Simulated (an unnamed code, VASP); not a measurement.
# SnGe3O8 in VASP and in the unnamed code

```xyz
12
Lattice="3.2102 -3.2564 0.0000 3.2102 3.2564 0.0000 0.0000 0.0000 5.9915" Properties=species:S:1:pos:R:3 pbc="T T T"
Sn    3.2102    0.0000    2.9957
Ge    0.0000    0.0000    4.5337
Ge    0.0000    0.0000    1.4577
Ge    3.2102    0.0000    0.0000
O     4.4882    0.0000    4.5894
O     4.4882    0.0000    1.4021
O     3.2102   -1.9974    0.0000
O     3.2102   -2.0757    2.9957
O     1.9322    0.0000    4.5894
O     1.9322    0.0000    1.4021
O     3.2102    1.9974    0.0000
O     3.2102    2.0757    2.9957
```

Alike in both runs: functional PBE; k mesh 6 × 6 × 6; occupations gaussian, width 0.02 eV; no spin polarisation.

The unnamed code relaxed the structure, and its values are those at the end. VASP's run is a single point on that final structure, the one shown.

|  | VASP | unnamed code |
| --- | --- | --- |
| version | VASP 6.6.1 | unnamed code |
| potentials or method | VASP PAW PBE potentials, release 64 (Sn_d, Ge_d, O), cutoff 520 eV | scalar-relativistic, plane waves, PAW |
| valence electrons in the cell | 104 | 104 |

The unnamed code gave:

```
gap on the k mesh at the Fermi level (eV) : 0.88
least direct gap on the mesh (eV)         : 0.88
pressure (GPa)                            : 0.0
rms of the force components (eV/Å)        : 0.002
```

Problem. Which values does VASP return?

Solution. gap on the k mesh at the Fermi level (eV): 0.87; least direct gap on the mesh (eV): 0.87; pressure (GPa): 0.3; rms of the force components (eV/Å): 0.015.

With one functional, cell and mesh, what is left measures potentials, basis and numerics.

How long it took:

|  | VASP | unnamed code |
| --- | --- | --- |
| wall time | not given | 145 s |
| run on | 1 core | 1 thread |
| processor | Intel Xeon 8259CL | Intel Xeon at 2.5 GHz (Skylake/Cascade Lake) |
| launch command | `mpirun -np 1 vasp_std > vasp.out` | `dft run input.yaml --threads 1 --pin off --max-ram 2560MiB --backend cpu --events-out ev --progress --plain --runs-dir out` |

Each time is that of a single run on a shared host, so it is rough. The unnamed code's time covers its whole relaxation, of 3 steps. The unnamed code was a development build.
